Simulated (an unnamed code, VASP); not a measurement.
C: VASP beside the unnamed code

INCAR

```
SYSTEM = C
  PREC = Accurate
  ENCUT = 600
  EDIFF = 1E-7
  ISMEAR = 0
  SIGMA = 0.1
  LREAL = .False.
  LASPH = .True.
  NELM = 80
  ALGO = Normal
  ISIF = 3
  LWAVE = .False.
  LCHARG = .False.
  GGA = PE
  IBRION = 2
  NSW = 90
  EDIFFG = -0.04
```

Contents of KPOINTS:

```
regular mesh
0
Gamma
  12 12 6
  0 0 0
```

Contents of POSCAR:

```
C
1.0
    1.9481707300      0.0000000000      0.0000000000
   -0.9740853700      1.6871653500      0.0000000000
    0.0000000000      0.0000000000      3.1936508700
C
2
Direct
    0.6666666700      0.3333333300      0.3746127700
    0.3333333300      0.6666666700      0.6253872300
```

Input for the unnamed code:

```yaml
crystal:
  lattice:
    - [1.94817073, 0.0, 0.0]
    - [-0.97408537, 1.68716535, 0.0]
    - [0.0, 0.0, 3.19365087]
  atoms:
    - { symbol: C, position: [0.66666667, 0.33333333, 0.37461277] }
    - { symbol: C, position: [0.33333333, 0.66666667, 0.62538723] }
basis:
  ecutwfc: 420
kpoints:
  mp_grid: { grid: [12, 12, 6] }
hamiltonian:
  xc: pbe
scf:
  occupations: { method: gaussian, width: 0.1 }
  lower_state_search: "off"
output:
  forces: true
  stress: true
  eigenvalues: true
relax:
  adjacent_minimum: "off"
  f_tol: 0.04
  max_steps: 70
  cell: { stress_tol: 0.4 }
```

Alike in both runs: task relaxation of cell and atoms; functional PBE; k mesh 12 × 12 × 6; occupations gaussian, width 0.1 eV; no spin polarisation.

```csv
,VASP,unnamed code
version,VASP 6.6.1,unnamed code
potentials or method,"VASP PAW PBE potentials, release 64 (C), cutoff 600 eV","scalar-relativistic, plane waves, PAW"
valence electrons in the cell,8,8
```

VASP gave:

```
gap on the k mesh at the Fermi level, each at its own relaxed structure (eV) : none
relaxed volume (Å³/atom)                                                     : 9.68
relaxed cell length with the largest relative difference (Å)                 : 3.688
```

Which values does the unnamed code return?

gap on the k mesh at the Fermi level, each at its own relaxed structure (eV): none; relaxed volume (Å³/atom): 10.73; relaxed cell length with the largest relative difference (Å): 4.072.

A gap of «none» marks a metal or a gap that the smearing closes. One of these differences is far larger than is usual between the two programs; its cause wasn't traced.

Noted on VASP's run: the volume moved by over 15 %.

Run times:

|  | VASP | unnamed code |
| --- | --- | --- |
| wall time | not given | 39 s |
| run on | 1 core | 1 thread |
| processor | Intel Xeon Platinum 8259CL (Skylake/Cascade Lake) | Arm Neoverse N1 |
| launch command | `mpirun -np 1 vasp_std > vasp.out` | `dft run input.yaml --threads 1 --pin off --max-ram 2560MiB --backend cpu --events-out ev --progress --plain --runs-dir out` |

Each run was timed once on a shared host, so it is rough. The unnamed code's time covers its whole relaxation, of 21 steps. The unnamed code was a development build. These times show the scale of the cost.
